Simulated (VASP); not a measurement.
**Li2Pt: relaxation of cell and atoms with LDA**

The system is Li2Pt.

```
Li Pt
1.0
     4.18600    0.00000    0.00000
    -2.09300    3.62518    0.00000
     0.00000    0.00000    2.66100
Li Pt
2 1
Direct
  0.33333 0.66667 0.50000
  0.66667 0.33333 0.50000
  0.00000 0.00000 0.00000
```

| Quantity | Value |
| --- | --- |
| Program | VASP 6.6.1 |
| Task | relaxation of cell and atoms |
| Functional | LDA |
| Potentials or basis | VASP PAW LDA potentials, release 64 (Li_sv, Pt) |
| Cutoff | 600 eV |
| k mesh | 9 × 9 × 12 |
| Occupations | gaussian, width 0.15 eV |
| Spin | no spin polarisation |
| Target pressure | 5 GPa |
| Dipole correction | no |
| Further INCAR settings | ALGO = Normal; EDIFF = 1e-06; IBRION = 2; EDIFFG = -0.01; NSW = 80; ISIF = 3 |

```yaml
Relaxed_volume: 11.85 Å³/atom
Relaxed_cell: a = 3.960 Å, b = 3.960 Å, c = 2.617 Å, α = 90.00°, β = 90.00°, γ = 120.00°
Space_group_after_relaxing_to_0.1_Å: P6/mmm (No. 191)
Energy_change_on_relaxing_the_run_minimises_the_enthalpy: -0.1 meV/atom
Ionic_steps: 5
Pressure_after_relaxing: 5.1 GPa
Band_gap_on_the_k_mesh: zero (bands 8 and 9 overlap by 1.82 eV)
```

The path:
```
step  energy change (eV)  largest force (eV/Å)  pressure (GPa)  volume (Å³)
   1              0.0000                0.0000           -4.38        40.38
   2              0.0091                0.0000            6.03        35.95
   3             -0.0042                0.0000            4.84        36.33
   4             -0.0075                0.0000            4.94        35.94
   5             -0.0003                0.0000            5.11        35.55
```

Final structure:
```xyz
3
Lattice="3.9604 0.0000 0.0000 -1.9802 3.4298 0.0000 0.0000 0.0000 2.6169" Properties=species:S:1:pos:R:3 pbc="T T T"
Li    0.0000    2.2866    1.3085
Li    1.9802    1.1433    1.3085
Pt    0.0000    0.0000    0.0000
```

Levels at points of the mesh, in eV from the Fermi level:
```
           k point  band 4  band 5  band 6  band 7  band 8  band 9  band 10  band 11  band 12
(0.00, 0.00, 0.00)   -4.73   -3.65   -3.65   -0.67   -0.67    4.48     4.48     7.31     7.31
(0.00, 0.00, 0.50)   -4.05   -4.05   -2.36   -2.36    0.62    3.17     6.71     6.71     7.85
```

Wall time 50 s on 1 thread of Intel(R) Xeon(R) 6975P-C (Granite Rapids) (shared host), peak memory 0.2 GiB.

Caveat: the cutoff is under 1.25 times the usual one of these potentials, so pressure, stress and relaxed cells hold a basis-set (Pulay) error; the cell is relaxed towards a set pressure, so the run minimises the enthalpy, not the energy; spin-orbit coupling is left out, which moves the levels of the heavy elements. LDA usually gives volumes a few per cent too small.
